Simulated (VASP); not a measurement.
Runs of VASP 6.6.1 on Mo. The structure is that of space group Fd-3m (No. 227), or close to it. The cells are those of the table. 

```tsv
task	cell	cutoff (eV)	gap on the mesh (eV)	pressure (GPa)
relaxation of cell and atoms	relaxed from a = 4.444 Å, angles 60.0°, 2 atoms	600	none	0.0
single point	a = 3.988 Å, angles 60.0°, 2 atoms	520	none	3.2
single point	a = 3.954 Å, angles 60.0°, 2 atoms	520	none	6.5
single point	a = 4.088 Å, angles 60.0°, 2 atoms	520	none	(a)
single point	a = 4.055 Å, angles 60.0°, 2 atoms	520	none	-2.2
single point	a = 4.022 Å, angles 60.0°, 2 atoms	520	none	(b)
```

Alike in all rows: level PBE; potentials or basis VASP PAW PBE potentials, release 64 (Mo_sv); no spin polarisation; k mesh 11 × 11 × 11; smearing fermi-dirac 0.05 eV.

**Question.** Estimate the missing entries.

**Answer.** (a) -4.5; (b) 0.4.

A k mesh can miss the band edges, and the runs leave out spin-orbit coupling on Mo.

A gap of «none» marks levels without a gap at the run's occupations.

Wall times with 2 atoms in the input: PBE single point (5 runs), 39 to 44 s each; PBE cell relaxation, 5.3 min. They ran on one MPI rank of Intel Xeon Platinum 8259CL (Skylake/Cascade Lake). Each time covers all that its run computed. The hosts were shared with other jobs, which can slow a run.
